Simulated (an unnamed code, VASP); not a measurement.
# One calculation of SnO, two programs

INCAR

```
PREC     = Accurate       # precision mode
ENCUT    = 520            # plane-wave cutoff, eV
EDIFF    = 1E-6           # SCF threshold, eV
ISMEAR   = 0              # smearing method
SIGMA    = 0.05           # smearing width, eV
LREAL    = False          # projectors in reciprocal space
LASPH    = True           # aspherical terms in the spheres
NELM     = 120            # most SCF steps
ALGO     = Normal         # electronic algorithm
ISIF     = 2              # what is computed and relaxed
LWAVE    = False          # write WAVECAR
LCHARG   = False          # write CHGCAR
LDIPOL   = True         
IDIPOL   = 3            
DIPOL    = 0.5 0.5 0.401
GGA      = PE             # functional
IVDW     = 12             # dispersion correction
NBANDS   = 50             # bands
GGA_COMPAT= False        
NELMDL   = -8
```

Contents of KPOINTS:

```
regular mesh
0
Gamma
  7 8 1
```

The input POSCAR:

```
SnO
1.0
    3.9397257363      0.0000000000      0.0000000000
    0.0000000000      3.3762903393      0.0000000000
    0.0000000000      0.0000000000     22.8268120960
Sn O
4 4
Direct
    0.1289479772      0.2500000000      0.3138154385
    0.6289479772      0.7500000000      0.1971365945
    1.1289479772      0.9166666667      0.6057268110
    0.6289479772      0.4166666667      0.4890479670
    0.4310520228      0.7500000000      0.2846288094
   -0.0689479772      0.2500000000      0.2263232236
    0.8268439316      0.4166666667      0.5765401819
    1.3268439316      0.9166666667      0.5182345961
```

Input for the unnamed code:

```yaml
crystal:
  lattice:
    - [3.9397257363, 0.0, 0.0]
    - [0.0, 3.3762903393, 0.0]
    - [0.0, 0.0, 22.826812096]
  atoms:
    - { symbol: Sn, position: [0.1289479772, 0.25, 0.3138154385] }
    - { symbol: Sn, position: [0.6289479772, 0.75, 0.1971365945] }
    - { symbol: O, position: [0.4310520228, 0.75, 0.2846288094] }
    - { symbol: O, position: [-0.0689479772, 0.25, 0.2263232236] }
    - { symbol: Sn, position: [1.1289479772, 0.9166666667, 0.605726811] }
    - { symbol: Sn, position: [0.6289479772, 0.4166666667, 0.489047967] }
    - { symbol: O, position: [0.8268439316, 0.4166666667, 0.5765401819] }
    - { symbol: O, position: [1.3268439316, 0.9166666667, 0.5182345961] }
basis:
  ecutwfc: 420
kpoints:
  mp_grid: { grid: [7, 8, 1] }
hamiltonian:
  xc: pbe
  pseudopotentials: { kind: paw, paw: { folder: soft_1 } }
  dispersion: d3bj
scf:
  occupations: { method: gaussian, width: 0.05 }
output:
  forces: true
  eigenvalues: true
efield:
  axis: 3
  dipole_correction: true
  ramp_width: 0.04
```

Alike in both runs: task single point; functional PBE; dispersion D3(BJ); k mesh 7 × 8 × 1; occupations gaussian, width 0.05 eV; no spin polarisation.

|  | VASP | unnamed code |
| --- | --- | --- |
| version | VASP 6.6.1 | unnamed code |
| potentials or method | VASP PAW PBE potentials, release 64 (Sn_d, O), cutoff 520 eV | scalar-relativistic, plane waves, PAW |
| valence electrons in the cell | 80 | 80 |

The unnamed code gave:

* gap on the k mesh at the Fermi level (eV): 2.22
* least direct gap on the mesh (eV): 2.25
* rms of the force components (eV/Å): 0.024

Estimate VASP's values.

gap on the k mesh at the Fermi level (eV): 2.21; least direct gap on the mesh (eV): 2.23; rms of the force components (eV/Å): 0.052.

Cost of the runs:

|  | unnamed code | VASP |
| --- | --- | --- |
| wall time | 14 s | not given |
| run on | 2 threads | 1 core |
| processor | Intel Xeon 6975P-C (Granite Rapids) | Intel Xeon 8259CL |
| launch command | `dft run input.yaml --threads 2 --pin off --max-ram 6144MiB --backend cpu --events-out ev --progress --plain --runs-dir out` | `mpirun -np 1 vasp_std > vasp.out` |

Each run was timed once on a shared host, so it is rough. A time includes anything else that the run computed. The unnamed code was a development build.
